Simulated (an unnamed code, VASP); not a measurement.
# Be2C: VASP beside the unnamed code

```
C Be
1.0
     0.00000    2.19349    2.19349
     2.19349    0.00000    2.19349
     2.19349    2.19349    0.00000
C Be
1 2
Direct
  0.00000 0.00000 0.00000
  0.75000 0.75000 0.75000
  0.25000 0.25000 0.25000
```

Change from the starting cell: volume scaled by 1.04.

Alike in both runs: task single point; functional PBEsol; k mesh 11 × 11 × 11; occupations fermi-dirac, width 0.05 eV; no spin polarisation.

|  | VASP | unnamed code |
| --- | --- | --- |
| version | VASP 6.6.1 | unnamed code |
| potentials or method | VASP PAW PBE potentials, release 64 (C, Be), cutoff 600 eV | all-electron LAPW, scalar-relativistic |

The unnamed code gave:

```
gap on the k mesh at the Fermi level (eV) : 1.15
least direct gap on the mesh (eV)         : 4.02
pressure (GPa)                            : -10.0
```

Question: Which values does VASP return?

Answer: gap on the k mesh at the Fermi level (eV): 1.14; least direct gap on the mesh (eV): 4.01; pressure (GPa): -9.4.

VASP's potentials were made for PBE, not for PBEsol. The unnamed code ran all-electron here, and VASP with PAW potentials.

Run times:

- unnamed code: 6.1 s of wall time on 2 threads of an AMD EPYC 7571, started by `dft run input.yaml --threads 2 --pin off --max-ram 8192MiB --backend cpu --events-out ev --progress --plain --runs-dir out`.

Each run was timed once on a shared host, so it is rough. A run may also have computed things that aren't shown. The unnamed code was a development build.
